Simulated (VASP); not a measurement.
# BAs in VASP: single point with PBE+D3(BJ)

Aim: the single point of BAs with PBE+D3(BJ).

All numbers are computed with VASP 6.6.1; they aren't measurements. Logs are shortened: lines on timing, memory, paths and dates and some standing lists are left out, and cuts for length are marked.

**1. The cell of the first run**

The cell holds a slab with vacuum, 2 atoms: a = 3.375 Å, b = 3.375 Å, c = 17.300 Å, α = 90.00°, β = 90.00°, γ = 120.00°.

**2. Single point, PBE+D3(BJ)**

Input file INCAR:

```
ALGO = Normal
DIPOL = 0.5 0.5 0.231
EDIFF = 1E-6
ENCUT = 420
GGA = PE
GGA_COMPAT = F
IDIPOL = 3
ISIF = 2
ISMEAR = 0
IVDW = 12
LASPH = T
LCHARG = F
LDIPOL = T
LREAL = F
LWAVE = F
NBANDS = 11
NELM = 120
NELMDL = -8
PREC = Accurate
SIGMA = 0.05
```

Input file KPOINTS:

```
k-points
0
Gamma
  9 9 1
```

Input file POSCAR:

```
BAs
1.0
    3.3752581598      0.0000000000      0.0000000000
   -1.6876290799      2.9230593107      0.0000000000
    0.0000000000      0.0000000000     17.3000000000
B As
1 1
Direct
    0.3333333333      0.6666666667      0.2312138728
    0.6666666667      0.3333333333      0.2312138728
```

Potentials or basis: VASP PAW PBE potentials, release 64 (B, As).

The run is started by

```
> cat potpaw_PBE.64/B/POTCAR potpaw_PBE.64/As/POTCAR > POTCAR
> mpirun -np 1 vasp_std > vasp.out
```

OUTCAR:

```text
EDIFF = 1E-6
   ENCUT = 420
   GGA = PE
   ISIF = 2
   ISMEAR = 0
   IVDW = 12
   LASPH = T
   LREAL = F
   NELM = 120
   NELMDL = -8
   PREC = Accurate
 IVDW          = 12

 ion  position               nearest neighbor table
   1  0.333  0.667  0.231-   2 1.95   2 1.95   2 1.95
   2  0.667  0.333  0.231-   1 1.95   1 1.95   1 1.95

  LATTYP: Found a hexagonal cell.
 ALAT       =     3.3752581598
 C/A-ratio  =     5.1255338647

  Lattice vectors:

 A1 = (   3.3752581598,   0.0000000000,   0.0000000000)
 A2 = (  -1.6876290799,   2.9230593107,   0.0000000000)
 A3 = (   0.0000000000,   0.0000000000,  17.3000000000)

Analysis of symmetry for initial positions (statically):
=====================================================================
 Subroutine PRICEL returns:
 Original cell was already a primitive cell.

 Routine SETGRP: Setting up the symmetry group for a
 hexagonal supercell.

 Subroutine GETGRP returns: Found 12 space group operations
 (whereof  6 operations were pure point group operations)
 out of a pool of 24 trial point group operations.

The static configuration has the point symmetry C_3v.
 The point group associated with its full space group is D_3h.

Analysis of symmetry for dynamics (positions and initial velocities):
=====================================================================
 Subroutine PRICEL returns:
 Original cell was already a primitive cell.

 Routine SETGRP: Setting up the symmetry group for a
 hexagonal supercell.

 Subroutine GETGRP returns: Found 12 space group operations
 (whereof  6 operations were pure point group operations)
 out of a pool of 24 trial point group operations.

The dynamic configuration has the point symmetry C_3v.
 The point group associated with its full space group is D_3h.

 Subroutine INISYM returns: Found 12 space group operations
 (whereof  6 operations are pure point group operations),
 and found     1 'primitive' translations

----------------------------------------------------------------------------------------

                                     Primitive cell

  volume of cell :     170.6832

  direct lattice vectors                    reciprocal lattice vectors
     3.375258160  0.000000000  0.000000000     0.296273634  0.171053662  0.000000000
    -1.687629080  2.923059311  0.000000000     0.000000000  0.342107324  0.000000000
     0.000000000  0.000000000 17.300000000     0.000000000  0.000000000  0.057803468

  length of vectors
     3.375258160  3.375258160 17.300000000     0.342107324  0.342107324  0.057803468

  position of ions in fractional coordinates (direct lattice)
     0.333333333  0.666666667  0.231213873
     0.666666667  0.333333333  0.231213873

  ion indices of the primitive-cell ions
   primitive index   ion index
                 1           1
                 2           2

----------------------------------------------------------------------------------------

 KPOINTS: k-points

Automatic generation of k-mesh.
 Grid dimensions read from file:
 generate k-points for:    9    9    1

 Generating k-lattice:

  Cartesian coordinates                     Fractional coordinates (reciprocal lattice)
     0.032919293  0.019005962  0.000000000     0.111111111  0.000000000  0.000000000
     0.000000000  0.038011925  0.000000000     0.000000000  0.111111111  0.000000000
     0.000000000  0.000000000  0.057803468     0.000000000  0.000000000  1.000000000

  Length of vectors
     0.038011925  0.038011925  0.057803468

  Shift w.r.t. Gamma in fractional coordinates (k-lattice)
     0.000000000  0.000000000  0.000000000

 Subroutine IBZKPT returns following result:
 ===========================================

 Found     12 irreducible k-points:

 Following reciprocal coordinates:
            Coordinates               Weight
  0.000000  0.000000  0.000000      1.000000
  0.111111  0.000000  0.000000      6.000000
  0.222222  0.000000  0.000000      6.000000
  0.333333 -0.000000  0.000000      6.000000
  0.444444  0.000000  0.000000      6.000000
  0.111111  0.111111  0.000000      6.000000
  0.222222  0.111111  0.000000     12.000000
  0.333333  0.111111  0.000000     12.000000
  0.444444  0.111111  0.000000      6.000000
  0.222222  0.222222  0.000000      6.000000
  0.333333  0.222222  0.000000     12.000000
  0.333333  0.333333  0.000000      2.000000
   k-points           NKPTS =     12   k-points in BZ     NKDIM =     12   number of bands    NBANDS=     11
   number of dos      NEDOS =    301   number of ions     NIONS =      2
   total plane-waves  NPLWV =  69120
   dimension x,y,z NGX =    24 NGY =   24 NGZ =  120
   dimension x,y,z NGXF=    48 NGYF=   48 NGZF=  240
   ions per type =               1   1
   NGX,Y,Z   is equivalent  to a cutoff of  11.82, 11.82, 11.53 a.u.
   NGXF,Y,Z  is equivalent  to a cutoff of  23.64, 23.64, 23.06 a.u.
 SYSTEM =  unknown system
   PREC   = accura    normal or accurate (medium, high low for compatibility)
   ISTART =      0    job   : 0-new  1-cont  2-samecut
   ICHARG =      2    charge: 1-file 2-atom 10-const
   ISPIN  =      1    spin polarized calculation?
   LNONCOLLINEAR =      F non collinear calculations
   LSORBIT =      F    spin-orbit coupling
   LASPH  =      T    aspherical Exc in radial PAW
   ENCUT  =  420.0 eV  30.87 Ry    5.56 a.u.   5.64  5.64 28.91*2*pi/ulx,y,z
   NELM   =    120;   NELMIN=  2; NELMDL= -8     # of ELM steps
   EDIFF  = 0.1E-05   stopping-criterion for ELM
   LREAL  =      F    real-space projection
   EDIFFG = 0.1E-04   stopping-criterion for IOM
   NSW    =      0    number of steps for IOM
   IBRION =     -1    ionic relax: 0-MD 1-quasi-New 2-CG
   NFREE  =      0    steps in history (QN), initial steepest desc. (CG)
   ISIF   =      2    stress and relaxation
   ISYM   =      2    0-nonsym 1-usesym 2-fastsym
   POTIM  = 0.5000    time-step for ionic-motion
   TEBEG  =    0.0;   TEEND  =   0.0 temperature during run
   PSTRESS=    0.0 pullay stress
   NELECT =       8.0000    total number of electrons
   NUPDOWN=      -1.0000    fix difference up-down
   EMIN   =  10.00;   EMAX   =-10.00  energy-range for DOS
   EFERMI =   0.00;   METHOD = LEGACY
   ISMEAR =     0;   SIGMA  =   0.05  broadening in eV -4-tet -1-fermi 0-gaus
   EFERMI_NEDOS =   21; number of points for ismear=-14 and -15
   IALGO  =     38    algorithm
   IMIX   =      4    mixing-type and parameters
     AMIX     =   0.40;   BMIX     =  1.00
     AMIX_MAG =   1.60;   BMIX_MAG =  1.00
  volume/ion in A,a.u.               =      85.34       575.91
  Fermi-wavevector in a.u.,A,eV,Ry     =   0.590257  1.115424  4.740317  0.348403
  Thomas-Fermi vector in A             =   1.638229
   LORBIT       =      0    0 simple, 1 ext, 2 COOP (PROOUT), +10 PAW based schemes
   GGA     = PE    functional components
   LHFCALC =     F    Hartree Fock is set to
   AEXX    =    0.0000 exact exchange contribution
   IVDW    =    12    specifies the selected vdW correction
   LEPSILON=     F    determine dielectric tensor
   LRPA    =     F    only Hartree local field effects (RPA)
 non-spin polarized calculation
 Gauss-broadening in eV      SIGMA  =   0.05
  energy-cutoff  :      420.00
  volume of cell :      170.68
 maximum number of plane-waves:      3393
 NGX is ok and might be reduce to    24
   NGX = 11   NGY = 11   NGZ = 57

 dipolmoment           0.000000      0.000000      0.000037 electrons x Angstroem

 number of electron       7.9999998 magnetization

 dipolmoment           0.000000      0.000000     -0.000002 electrons x Angstroem

 Free energy of the ion-electron system (eV)
  ---------------------------------------------------
  ext. energy  EPLUGINS =         0.00000000
  ---------------------------------------------------
  free energy    TOTEN  =       -10.63975199 eV

  energy without entropy =      -10.63975199  energy(sigma->0) =      -10.63975199

 E-fermi :  -2.9507     XC(G=0):  -2.4893

 val. band max:       -3.1835887621   @ k =   0.3333   0.3333   0.0000
 cond. band min:      -2.4436594637   @ k =   0.3333   0.3333   0.0000
 fundamental gap:      0.7399292985
 Fermi energy:        -2.9506576614

 k-point     1 :       0.0000    0.0000    0.0000
  band No.  band energies     occupation
      1     -17.0427      2.00000
      2      -7.1423      2.00000
      3      -4.7095      2.00000
      4      -4.7095      2.00000
      5       0.4161      0.00000
      6       0.6996      0.00000
      7       1.5025      0.00000
      8       1.6534      0.00000
      9       1.6534      0.00000
     10       1.9483      0.00000
     11       3.3831      0.00000

 k-point     2 :       0.1111    0.0000    0.0000
  band No.  band energies     occupation
      1     -16.8710      2.00000
      2      -6.9480      2.00000
      3      -5.7593      2.00000
      4      -5.0668      2.00000
      5       0.6170      0.00000
      6       0.7925      0.00000
      7       1.7101      0.00000
      8       2.1399      0.00000
      9       2.2901      0.00000
     10       2.3854      0.00000
     11       3.4532      0.00000

 k-point     3 :       0.2222    0.0000    0.0000
  band No.  band energies     occupation
      1     -16.3675      2.00000
      2      -7.7617      2.00000
      3      -6.3756      2.00000
      4      -5.7778      2.00000
      5       0.2020      0.00000
      6       1.2843      0.00000
      7       1.9527      0.00000
      8       2.4295      0.00000
      9       2.8042      0.00000
     10       4.0910      0.00000
     11       4.2881      0.00000
[... 99 lines left out ...]
 k-point    11 :       0.3333    0.2222    0.0000
  band No.  band energies     occupation
      1     -14.4267      2.00000
      2     -10.9886      2.00000
      3      -8.5762      2.00000
      4      -3.9165      2.00000
      5      -1.7436      0.00000
      6       2.3305      0.00000
      7       3.7137      0.00000
      8       4.2674      0.00000
      9       5.2883      0.00000
     10       5.7879      0.00000
     11       6.0583      0.00000

 k-point    12 :       0.3333    0.3333    0.0000
  band No.  band energies     occupation
      1     -14.1165      2.00000
      2     -11.1029      2.00000
      3      -9.2057      2.00000
      4      -3.1836      2.00000
      5      -2.4437      0.00000
      6       3.2110      0.00000
      7       3.4497      0.00000
      8       5.2891      0.00000
      9       5.9785      0.00000
     10       6.3367      0.00000
     11       6.7656      0.00000

------------------------ aborting loop because EDIFF is reached ----------------------------------------

 vacuum level on the upper side and lower side of the slab       (xc-potential included)        -0.151        -0.152

 Edisp (eV)   -0.26273

 E8    (eV) :    -0.1114

  FORCE on cell =-STRESS in cart. coord.  units (eV):
  Direction    XX          YY          ZZ          XY          YZ          ZX
  --------------------------------------------------------------------------------------
  -------------------------------------------------------------------------------------
  Total       0.19852     0.19852    -0.00795     0.00000     0.00000     0.00000
  in kB       1.86344     1.86344    -0.07462     0.00000     0.00000     0.00000
  external pressure =        1.22 kB  Pullay stress =        0.00 kB

 VOLUME and BASIS-vectors are now :
 -----------------------------------------------------------------------------
  energy-cutoff  :      420.00
  volume of cell :      170.68
      direct lattice vectors                 reciprocal lattice vectors
     3.375258160  0.000000000  0.000000000     0.296273634  0.171053662  0.000000000
    -1.687629080  2.923059311  0.000000000     0.000000000  0.342107324  0.000000000
     0.000000000  0.000000000 17.300000000     0.000000000  0.000000000  0.057803468

 POSITION                                       TOTAL-FORCE (eV/Angst)
 -----------------------------------------------------------------------------------
     -0.00000      1.94871      4.00000         0.000000     -0.000000      0.000000
      1.68763      0.97435      4.00000        -0.000000      0.000000     -0.000000
 -----------------------------------------------------------------------------------
    total drift:                                0.000000     -0.000000     -0.000015

  FREE ENERGIE OF THE ION-ELECTRON SYSTEM (eV)
  ---------------------------------------------------
  free  energy   TOTEN  =       -10.9024813398 eV

  energy  without entropy=      -10.9024813398  energy(sigma->0) =      -10.90248134

 vacuum level on the upper side and lower side of the slab         1.604         1.603
```

It took 28 s on 1 thread of Intel Xeon Platinum 8488C (Sapphire Rapids), shared host; peak memory 0.24 GiB.

Results:

```
Free energy                : -10.9025 eV
Band gap on the k mesh     : 0.74 eV, direct
Dispersion energy per atom : -0.131 eV
```

Levels at points of the mesh, in eV from the valence-band top:
```
           k point  band 1  band 2  band 3  band 4  band 5  band 6  band 7  band 8  band 9
(0.00, 0.00, 0.00)  -13.86   -3.96   -1.53   -1.53    3.60    3.88    4.69    4.84    4.84
```
